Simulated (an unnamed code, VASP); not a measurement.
## ZnO in VASP and in the unnamed code

POSCAR

```
ZnO
1.0
    3.4064903979      0.0000000001      0.0000000000
   -1.7032451990      2.8018873799      0.0000000000
    0.0000000000      0.0000000000      5.2109518246
Zn O
2 2
Direct
    0.3307996556      0.6615993111     -0.0053599358
    0.6692003444      0.3384006889      0.4946400642
    0.3277201848      0.6554403695      0.3803599358
    0.6722798152      0.3445596305      0.8803599358
```

Contents of INCAR.step1:

```
  PREC = Accurate
  ENCUT = 660
  ISMEAR = 0
  SIGMA = 0.01
  LREAL = False
  LASPH = True
  NELM = 120
  NBANDS = 26
  GGA = PE
  ALGO = Normal
  EDIFF = 1E-5
  LWAVE = True
  LCHARG = False
  GGA_COMPAT = False
```

INCAR.step2

```
  PREC = Accurate
  ENCUT = 660
  EDIFF = 1E-6
  ISMEAR = 0
  SIGMA = 0.01
  LREAL = False
  LASPH = True
  NELM = 120
  ALGO = Normal
  ISIF = 2
  LWAVE = False
  LCHARG = False
  METAGGA = R2SCAN
  LMIXTAU = True
  NBANDS = 26
  ISTART = 1
  GGA_COMPAT = False
```

KPOINTS

```
Automatic mesh
0
Gamma
  12 12 6
```

Input for the unnamed code:

```yaml
crystal:
  lattice:
    - [3.4064903979, 1.0e-10, 0.0]
    - [-1.703245199, 2.8018873799, 0.0]
    - [0.0, 0.0, 5.2109518246]
  atoms:
    - { symbol: Zn, position: [0.3307996556, 0.6615993111, -0.0053599358] }
    - { symbol: Zn, position: [0.6692003444, 0.3384006889, 0.4946400642] }
    - { symbol: O, position: [0.3277201848, 0.6554403695, 0.3803599358] }
    - { symbol: O, position: [0.6722798152, 0.3445596305, 0.8803599358] }
kpoints:
  mp_grid: { grid: [12, 12, 6] }
  band_path:
    path:
      - [0.0, 0.0, 0.0]
      - [0.5, 0.0, 0.0]
      - [0.3333333333, 0.3333333333, 0.0]
      - [0.0, 0.0, 0.5]
      - [0.5, 0.0, 0.5]
      - [0.3333333333, 0.3333333333, 0.5]
    npoints: 1
hamiltonian:
  xc: r2scan
scf:
  occupations: { method: fixed }
  n_extra_bands: 5
output:
  forces: true
  stress: true
  eigenvalues: true
```

Change from the starting cell: uniaxial_x strain +5.3%.

Alike in both runs: task single point; functional r2SCAN; k mesh 12 × 12 × 6; no spin polarisation.

```csv
,VASP,unnamed code
version,VASP 6.6.1,unnamed code
potentials or method,"VASP PAW PBE potentials, release 64 (Zn, O)","plane waves, PAW"
plane-wave cutoff (eV),660,500
occupations,"gaussian, width 0.01 eV",fixed
valence electrons in the cell,36,36
```

|  | VASP | unnamed code | unnamed code less VASP |
| --- | --- | --- | --- |
| gap on the k mesh at the Fermi level (eV) | 1.13 | 1.13 | +0.003 |
| pressure (GPa) | -6.6 | -7.2 | -0.58 |
| traceless stress, the component that is largest in VASP (GPa) | -3.30 | -3.27 | +0.029 |
| rms of the force components (eV/Å) | 0.009 | 0.000 | -0.0087 |

VASP's potentials were made for PBE, not for r2SCAN. Atom by atom the forces differ by 0.009 eV/Å (rms over components).

Time and hardware:

- unnamed code: 14 s of wall time on 4 threads of an Arm Neoverse V2, started by `dft run input.yaml --threads 4 --pin off --max-ram 3686MiB --backend cpu --events-out ev --progress --plain --runs-dir out`.

Each run was timed once on a shared host, so it is rough. A run may also have computed things that aren't shown. The unnamed code was a development build. These times show the scale of the cost.
